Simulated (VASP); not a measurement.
Write the native input for VASP 6.6.1 that does the following.

| Item | Value |
| --- | --- |
| Task | single point |
| Functional | PBE |
| Potentials or basis | VASP PAW PBE potentials, release 64 (Ag_sv_GW, O) |
| Cutoff | 700 eV |
| k mesh | 4 × 4 × 4 |
| Occupations | gaussian, width 0.2 eV |
| Spin | no spin polarisation |
| Dipole correction | no |
| Further INCAR settings | ALGO = Normal; EDIFF = 1e-06; NBANDS = 74 |

The structure of AgO2 lies in POSCAR:

```
AgO2
1.0
    5.3826767122      0.0000000000      0.0000000000
    0.0000000000      5.3826767122      0.0000000000
    0.0000000000      0.0000000000      5.3826767122
Ag O
4 8
Direct
    0.5000000000      0.5000000000      0.0000000000
    0.0000000000      0.5000000000      0.5000000000
    0.0000000000      0.0000000000      0.0000000000
    0.5000000000      0.0000000000      0.5000000000
    0.9252975560      0.0747024440      0.5747024440
    0.0747024440      0.9252975560      0.4252975560
    0.5747024440      0.5747024440      0.5747024440
    0.4252975560      0.4252975560      0.4252975560
    0.5747024440      0.9252975560      0.0747024440
    0.4252975560      0.0747024440      0.9252975560
    0.0747024440      0.5747024440      0.9252975560
    0.9252975560      0.4252975560      0.0747024440
```

One way to write it, as run:

INCAR

```
SYSTEM = AgO2
ALGO     = Normal         ! electronic algorithm
EDIFF    = 1E-6           ! SCF threshold, eV
ENCUT    = 700            ! plane-wave cutoff, eV
GGA      = PE             ! functional
GGA_COMPAT= .FALSE.      
ISIF     = 2              ! what is computed and relaxed
ISMEAR   = 0              ! smearing method
LASPH    = .TRUE.         ! aspherical terms in the spheres
LCHARG   = .FALSE.        ! write CHGCAR
LREAL    = .FALSE.        ! projectors in reciprocal space
LWAVE    = .FALSE.        ! write WAVECAR
NBANDS   = 74             ! bands
NELM     = 120            ! most SCF steps
PREC     = Accurate       ! precision mode
SIGMA    = 0.2            ! smearing width, eV
```

KPOINTS

```
k-points
0
G
  4 4 4
  0 0 0
```

Potentials or basis: VASP PAW PBE potentials, release 64 (Ag_sv_GW, O).

Command:

```bash
$ cat potpaw_PBE.64/Ag_sv_GW/POTCAR potpaw_PBE.64/O/POTCAR > POTCAR
$ mpirun -np 1 vasp_std > vasp.out
```

Results of the run:

* Pressure: 0.3 GPa
* Largest force: 0.263 eV/Å
* Band gap on the k mesh: zero (bands 62 and 63 overlap by 2.13 eV)

Run time: 3 min on 1 thread of Intel(R) Xeon(R) Platinum 8488C (Sapphire Rapids), on a shared host, peak memory 0.41 GiB.
